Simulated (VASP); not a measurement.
Set up this calculation in VASP 6.6.1, as the native input.

* Task: single point
* Functional: PBE
* Potentials or basis: VASP PAW PBE potentials, release 64 (Al, Co)
* Cutoff: 520 eV
* k mesh: 6 × 6 × 6
* Occupations: gaussian, width 0.1 eV
* Spin: no spin polarisation
* Dipole correction: no
* Further INCAR settings: ALGO = Fast; EDIFF = 1e-07; NBANDS = 32

The structure of Al4Co lies in POSCAR:

```
Al4Co
1.0
    5.5776680117      0.0000000000      0.0000000000
    0.0000000000      5.5776680117      0.0000000000
    0.0000000000      0.0000000000      5.1713018220
Al Co
8 2
Direct
    0.3104059262      0.8104059262      0.7459339430
    0.6895940738      0.1895940738      0.7459339430
    0.3104059262      0.1895940738      0.2540660570
    0.8104059262      0.3104059262      0.2540660570
    0.6895940738      0.8104059262      0.2540660570
    0.1895940738      0.6895940738      0.2540660570
    0.1895940738      0.3104059262      0.7459339430
    0.8104059262      0.6895940738      0.7459339430
    0.0000000000      0.0000000000      0.0000000000
    0.5000000000      0.5000000000      0.0000000000
```

One way to write it, as run:

INCAR

```
ALGO = Fast
EDIFF = 1E-7
ENCUT = 520
GGA = PE
ISIF = 2
ISMEAR = 0
LASPH = T
LCHARG = F
LREAL = F
LWAVE = F
NBANDS = 32
NELM = 80
PREC = Accurate
SIGMA = 0.1
```

KPOINTS

```
k-points
0
Gamma
  6 6 6
```

Potentials or basis: VASP PAW PBE potentials, release 64 (Al, Co).

Command:

```sh
$ cat potpaw_PBE.64/Al/POTCAR potpaw_PBE.64/Co/POTCAR > POTCAR
$ mpirun -np 1 vasp_std > vasp.out
```

It gave:

```
Pressure               : -0.1 GPa
Largest force          : 0.004 eV/Å
Band gap on the k mesh : zero (bands 21 and 22 overlap by 2.98 eV)
```

Caveat: the run has no spin polarisation.

It took 3 min on 1 thread of AMD EPYC 7R13 Processor (Zen 3), with other jobs on the host, peak memory 0.31 GiB.
